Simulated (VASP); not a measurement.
# SnO (Pm) in VASP: single point with PBEsol+D3(BJ)

Aim: the single point of SnO with PBEsol+D3(BJ).

All numbers are computed with VASP 6.6.1; they aren't measurements. Logs are shortened: lines on timing, memory, paths and dates and some standing lists are left out, and cuts for length are marked.

## Step 1: The cell of the first run

Symmetry: Pm, No. 6, monoclinic system. Conventional cell: a = 3.802 Å, b = 3.802 Å, c = 4.836 Å, α = 90.00°, β = 90.00°, γ = 90.00°. Sn (site symmetry m) has 4 O at 2.03 to 2.42 Å within 2.7 Å. Sn (site symmetry m) has 4 O at 2.22 Å within 2.9 Å. O (site symmetry m) has 4 Sn at 2.03 to 2.42 Å and 4 O at 2.69 Å within 2.7 Å. O (site symmetry m) has 4 Sn at 2.22 to 2.23 Å and 4 O at 2.69 Å within 2.9 Å.

## Step 2: Single point, PBEsol+D3(BJ) (atom 1 (Sn) moved by (-0.225, +0.000) A along y and z)

INCAR

```
SYSTEM = SnO
PREC = Accurate ; ENCUT = 520
EDIFF = 1E-6 ; ISMEAR = 0
SIGMA = 0.15 ; LREAL = .FALSE.
LASPH = .TRUE. ; NELM = 80
ALGO = Normal ; ISIF = 2
LWAVE = .FALSE. ; LCHARG = .FALSE.
GGA = PS ; IVDW = 12
NBANDS = 28
```

KPOINTS

```
regular mesh
0
G
  12 12 10
  0 0 0
```

POSCAR

```
SnO
1.0
    3.8020000000      0.0000000000      0.0000000000
    0.0000000000      3.8020000000      0.0000000000
    0.0000000000      0.0000000000      4.8360000000
Sn O
2 2
Direct
    0.0000000000      0.4408206207      0.2385000000
    0.5000000000      0.0000000000      0.7615000000
    0.0000000000      0.0000000000      0.0000000000
    0.5000000000      0.5000000000      0.0000000000
```

Potentials or basis: VASP PAW PBE potentials, release 64 (Sn_d, O).

Command:

```
$ cat potpaw_PBE.64/Sn_d/POTCAR potpaw_PBE.64/O/POTCAR > POTCAR
$ mpirun -np 1 vasp_std > vasp.out
```

OUTCAR:

```text
SYSTEM = SnO
   PREC = Accurate
   ENCUT = 520
   EDIFF = 1E-6
   ISMEAR = 0
   LREAL = .FALSE.
   LASPH = .TRUE.
   NELM = 80
   ISIF = 2
   GGA = PS
   IVDW = 12
 IVDW          = 12

 ion  position               nearest neighbor table
   1  0.000  0.441  0.239-   3 2.03   4 2.23   4 2.23   3 2.42   2 3.43   2 3.43   2 3.58   2 3.58
                             2 3.67   2 3.67
   2  0.500  0.000  0.761-   3 2.22   4 2.22   4 2.22   3 2.22   1 3.43   1 3.43   1 3.58   1 3.58
                             1 3.67   1 3.67
   3  0.000  0.000  0.000-   1 2.03   2 2.22   2 2.22   1 2.42
   4  0.500  0.500  0.000-   2 2.22   2 2.22   1 2.23   1 2.23

  LATTYP: Found a simple tetragonal cell.
 ALAT       =     3.8020000000
 C/A-ratio  =     1.2719621252

  Lattice vectors:

 A1 = (   3.8020000000,   0.0000000000,   0.0000000000)
 A2 = (   0.0000000000,   3.8020000000,   0.0000000000)
 A3 = (   0.0000000000,   0.0000000000,   4.8360000000)

Analysis of symmetry for initial positions (statically):
=====================================================================
 Subroutine PRICEL returns:
 Original cell was already a primitive cell.

 Routine SETGRP: Setting up the symmetry group for a
 simple tetragonal supercell.

 Subroutine GETGRP returns: Found  2 space group operations
 (whereof  2 operations were pure point group operations)
 out of a pool of 16 trial point group operations.

The static configuration has the point symmetry C_1h.

Analysis of symmetry for dynamics (positions and initial velocities):
=====================================================================
 Subroutine PRICEL returns:
 Original cell was already a primitive cell.

 Routine SETGRP: Setting up the symmetry group for a
 simple tetragonal supercell.

 Subroutine GETGRP returns: Found  2 space group operations
 (whereof  2 operations were pure point group operations)
 out of a pool of 16 trial point group operations.

The dynamic configuration has the point symmetry C_1h.

 Subroutine INISYM returns: Found  2 space group operations
 (whereof  2 operations are pure point group operations),
 and found     1 'primitive' translations

----------------------------------------------------------------------------------------

                                     Primitive cell

  volume of cell :      69.9054

  direct lattice vectors                    reciprocal lattice vectors
     3.802000000  0.000000000  0.000000000     0.263019463  0.000000000  0.000000000
     0.000000000  3.802000000  0.000000000     0.000000000  0.263019463  0.000000000
     0.000000000  0.000000000  4.836000000     0.000000000  0.000000000  0.206782465

  length of vectors
     3.802000000  3.802000000  4.836000000     0.263019463  0.263019463  0.206782465

  position of ions in fractional coordinates (direct lattice)
     0.000000000  0.440820621  0.238500000
     0.500000000  0.000000000  0.761500000
     0.000000000  0.000000000  0.000000000
     0.500000000  0.500000000  0.000000000

  ion indices of the primitive-cell ions
   primitive index   ion index
                 1           1
                 2           2
                 3           3
                 4           4

----------------------------------------------------------------------------------------

 KPOINTS: regular mesh

Automatic generation of k-mesh.
 Grid dimensions read from file:
 generate k-points for:   12   12   10

 Generating k-lattice:

  Cartesian coordinates                     Fractional coordinates (reciprocal lattice)
     0.021918289  0.000000000  0.000000000     0.083333333  0.000000000  0.000000000
     0.000000000  0.021918289  0.000000000     0.000000000  0.083333333  0.000000000
     0.000000000  0.000000000  0.020678246     0.000000000  0.000000000  0.100000000

  Length of vectors
     0.021918289  0.021918289  0.020678246

  Shift w.r.t. Gamma in fractional coordinates (k-lattice)
     0.000000000  0.000000000  0.000000000

 Subroutine IBZKPT returns following result:
 ===========================================

 Found    434 irreducible k-points:

 Following reciprocal coordinates:
            Coordinates               Weight
  0.000000  0.000000  0.000000      1.000000
  0.083333  0.000000  0.000000      2.000000
  0.000000  0.083333  0.000000      2.000000
  0.166667  0.000000  0.000000      2.000000
  0.000000  0.166667  0.000000      2.000000
  0.250000  0.000000  0.000000      2.000000
[... 16 lines left out ...]
  0.500000  0.083333  0.000000      2.000000
 -0.083333  0.500000  0.000000      2.000000
 [... further k-points ...]
   k-points           NKPTS =    434   k-points in BZ     NKDIM =    434   number of bands    NBANDS=     28
   number of dos      NEDOS =    301   number of ions     NIONS =      4
   total plane-waves  NPLWV =  28224
   dimension x,y,z NGX =    28 NGY =   28 NGZ =   36
   dimension x,y,z NGXF=    56 NGYF=   56 NGZF=   72
   ions per type =               2   2
   NGX,Y,Z   is equivalent  to a cutoff of  12.24, 12.24, 12.38 a.u.
   NGXF,Y,Z  is equivalent  to a cutoff of  24.49, 24.49, 24.75 a.u.
 SYSTEM =  SnO
   PREC   = accura    normal or accurate (medium, high low for compatibility)
   ISTART =      0    job   : 0-new  1-cont  2-samecut
   ICHARG =      2    charge: 1-file 2-atom 10-const
   ISPIN  =      1    spin polarized calculation?
   LNONCOLLINEAR =      F non collinear calculations
   LSORBIT =      F    spin-orbit coupling
   LASPH  =      T    aspherical Exc in radial PAW
   ENCUT  =  520.0 eV  38.22 Ry    6.18 a.u.   7.07  7.07  8.99*2*pi/ulx,y,z
   NELM   =     80;   NELMIN=  2; NELMDL= -5     # of ELM steps
   EDIFF  = 0.1E-05   stopping-criterion for ELM
   LREAL  =      F    real-space projection
   EDIFFG = 0.1E-04   stopping-criterion for IOM
   NSW    =      0    number of steps for IOM
   IBRION =     -1    ionic relax: 0-MD 1-quasi-New 2-CG
   NFREE  =      0    steps in history (QN), initial steepest desc. (CG)
   ISIF   =      2    stress and relaxation
   ISYM   =      2    0-nonsym 1-usesym 2-fastsym
   POTIM  = 0.5000    time-step for ionic-motion
   TEBEG  =    0.0;   TEEND  =   0.0 temperature during run
   PSTRESS=    0.0 pullay stress
   NELECT =      40.0000    total number of electrons
   NUPDOWN=      -1.0000    fix difference up-down
   EMIN   =  10.00;   EMAX   =-10.00  energy-range for DOS
   EFERMI =   0.00;   METHOD = LEGACY
   ISMEAR =     0;   SIGMA  =   0.15  broadening in eV -4-tet -1-fermi 0-gaus
   EFERMI_NEDOS =   21; number of points for ismear=-14 and -15
   IALGO  =     38    algorithm
   IMIX   =      4    mixing-type and parameters
     AMIX     =   0.40;   BMIX     =  1.00
     AMIX_MAG =   1.60;   BMIX_MAG =  1.00
  volume/ion in A,a.u.               =      17.48       117.94
  Fermi-wavevector in a.u.,A,eV,Ry     =   1.359121  2.568365 25.132801  1.847209
  Thomas-Fermi vector in A             =   2.485896
   LORBIT       =      0    0 simple, 1 ext, 2 COOP (PROOUT), +10 PAW based schemes
   GGA     = PS    functional components
   LHFCALC =     F    Hartree Fock is set to
   AEXX    =    0.0000 exact exchange contribution
   IVDW    =    12    specifies the selected vdW correction
   LEPSILON=     F    determine dielectric tensor
   LRPA    =     F    only Hartree local field effects (RPA)
 non-spin polarized calculation
 Gauss-broadening in eV      SIGMA  =   0.15
  energy-cutoff  :      520.00
  volume of cell :       69.91
 maximum number of plane-waves:      1904
   NGX = 15   NGY = 15   NGZ = 17

 number of electron      39.9999993 magnetization

 Free energy of the ion-electron system (eV)
  ---------------------------------------------------
  ext. energy  EPLUGINS =         0.00000000
  ---------------------------------------------------
  free energy    TOTEN  =       -24.07456314 eV

  energy without entropy =      -24.07341396  energy(sigma->0) =      -24.07398855

 E-fermi :   7.1446     XC(G=0): -10.4904

 val. band max:        7.1267995994   @ k =   0.5000   0.5000   0.0000
 cond. band min:       7.2223600976   @ k =   0.5000   0.5000   0.1000
 fundamental gap:      0.0955604982
 Fermi energy:         7.1445934683

 k-point     1 :       0.0000    0.0000    0.0000
  band No.  band energies     occupation
      1     -14.9457      2.00000
      2     -14.4888      2.00000
      3     -14.4487      2.00000
      4     -14.4410      2.00000
      5     -14.3947      2.00000
      6     -14.3888      2.00000
[... 20 lines left out ...]
     27      13.7615      0.00000
     28      14.1883      0.00000

 k-point     2 :       0.0833    0.0000    0.0000
  band No.  band energies     occupation
      1     -14.9431      2.00000
      2     -14.4993      2.00000
      3     -14.4474      2.00000
      4     -14.4390      2.00000
      5     -14.3998      2.00000
      6     -14.3847      2.00000
[... 20 lines left out ...]
     27      13.9631      0.00000
     28      14.7174      0.00000

 k-point     3 :       0.0000    0.0833    0.0000
  band No.  band energies     occupation
      1     -14.9430      2.00000
      2     -14.4947      2.00000
      3     -14.4471      2.00000
      4     -14.4396      2.00000
      5     -14.3954      2.00000
      6     -14.3893      2.00000
[... 20 lines left out ...]
     27      13.8540      0.00000
     28      14.8056      0.00000

 k-point     4 :       0.1667    0.0000    0.0000
  band No.  band energies     occupation
      1     -14.9356      2.00000
      2     -14.5394      2.00000
      3     -14.4429      2.00000
      4     -14.4345      2.00000
      5     -14.4048      2.00000
      6     -14.3822      2.00000
[... 20 lines left out ...]
     27      14.1159      0.00000
     28      15.9878      0.00000

 k-point     5 :       0.0000    0.1667    0.0000
  band No.  band energies     occupation
      1     -14.9357      2.00000
      2     -14.5246      2.00000
      3     -14.4425      2.00000
      4     -14.4374      2.00000
      5     -14.4013      2.00000
      6     -14.3975      2.00000
[... 20 lines left out ...]
     27      13.9931      0.00000
     28      16.0966      0.00000

 k-point     6 :       0.2500    0.0000    0.0000
  band No.  band energies     occupation
      1     -14.9244      2.00000
      2     -14.6048      2.00000
      3     -14.4352      2.00000
      4     -14.4286      2.00000
      5     -14.4035      2.00000
      6     -14.3871      2.00000
[... 463 lines left out ...]
      5     -14.3956      2.00000
      6     -14.3906      2.00000
[... 20 lines left out ...]
     27      15.2704      0.00000
     28      15.7886      0.00000

 k-point    22 :      -0.0833    0.4167    0.0000
  band No.  band energies     occupation
      1     -14.9020      2.00000
      2     -14.7086      2.00000
      3     -14.4313      2.00000
      4     -14.4137      2.00000
      5     -14.4020      2.00000
      6     -14.3974      2.00000
[... 20 lines left out ...]
     27      15.1864      0.00000
     28      15.7561      0.00000

 k-point    23 :       0.5000    0.0833    0.0000
  band No.  band energies     occupation
      1     -14.8916      2.00000
      2     -14.7506      2.00000
      3     -14.4187      2.00000
      4     -14.4164      2.00000
      5     -14.3933      2.00000
      6     -14.3911      2.00000
[... 20 lines left out ...]
     27      15.4503      0.00000
     28      15.5321      0.00000

 k-point    24 :      -0.0833    0.5000    0.0000
  band No.  band energies     occupation
      1     -14.8969      2.00000
      2     -14.7265      2.00000
      3     -14.4283      2.00000
      4     -14.4130      2.00000
      5     -14.4009      2.00000
      6     -14.3974      2.00000
[... 20 lines left out ...]
     27      15.3912      0.00000
     28      15.4591      0.00000

 [... further k-points ...]

------------------------ aborting loop because EDIFF is reached ----------------------------------------

 Edisp (eV)   -0.86394

 E8    (eV) :    -0.5715

  FORCE on cell =-STRESS in cart. coord.  units (eV):
  Direction    XX          YY          ZZ          XY          YZ          ZX
  --------------------------------------------------------------------------------------
  -------------------------------------------------------------------------------------
  Total      -0.68732     0.46947    -0.28153     0.00000     1.58982     0.00000
  in kB     -15.75292    10.75990    -6.45243     0.00000    36.43735     0.00000
  external pressure =       -3.82 kB  Pullay stress =        0.00 kB

 VOLUME and BASIS-vectors are now :
 -----------------------------------------------------------------------------
  energy-cutoff  :      520.00
  volume of cell :       69.91
      direct lattice vectors                 reciprocal lattice vectors
     3.802000000  0.000000000  0.000000000     0.263019463  0.000000000  0.000000000
     0.000000000  3.802000000  0.000000000     0.000000000  0.263019463  0.000000000
     0.000000000  0.000000000  4.836000000     0.000000000  0.000000000  0.206782465

 POSITION                                       TOTAL-FORCE (eV/Angst)
 -----------------------------------------------------------------------------------
      0.00000      1.67600      1.15339         0.000000      1.344026      0.661030
      1.90100      0.00000      3.68261         0.000000     -0.238916     -0.181490
      0.00000      0.00000      0.00000         0.000000     -0.885218     -0.519773
      1.90100      1.90100      0.00000         0.000000     -0.219892      0.040233
 -----------------------------------------------------------------------------------
    total drift:                                0.000000     -0.000481     -0.000451

  FREE ENERGIE OF THE ION-ELECTRON SYSTEM (eV)
  ---------------------------------------------------
  free  energy   TOTEN  =       -24.9385072525 eV

  energy  without entropy=      -24.9373580763  energy(sigma->0) =      -24.93793266
```

Wall time 9.8 min (1 thread of Intel Xeon Platinum 8259CL at 2.50GHz (Skylake/Cascade Lake), shared host); peak memory 0.72 GiB.

What came out:

- Free energy: -24.9385 eV
- Pressure: -0.4 GPa
- Largest force: 1.498 eV/Å
- Band gap on the k mesh: 0.03 eV (least direct gap 1.94 eV)
- Dispersion energy per atom: -0.216 eV

Forces in eV/Å, atoms in the order of the input:
```
Sn   0.000  1.344  0.661
Sn   0.000 -0.239 -0.181
O    0.000 -0.885 -0.520
O    0.000 -0.220  0.040
```

Caveat: the cell differs from its parent crystal (atom 1 (Sn) moved by (-0.225, +0.000) A along y and z); the smearing spreads over this small gap; semilocal functionals underestimate gaps, and a narrow one can read as zero; the PAW data sets were made with another functional, which shifts forces and pressure a little; spin-orbit coupling is left out, which moves the levels of the heavy elements.

The gap in the log of VASP goes by the Fermi energy; the results here count the filled bands.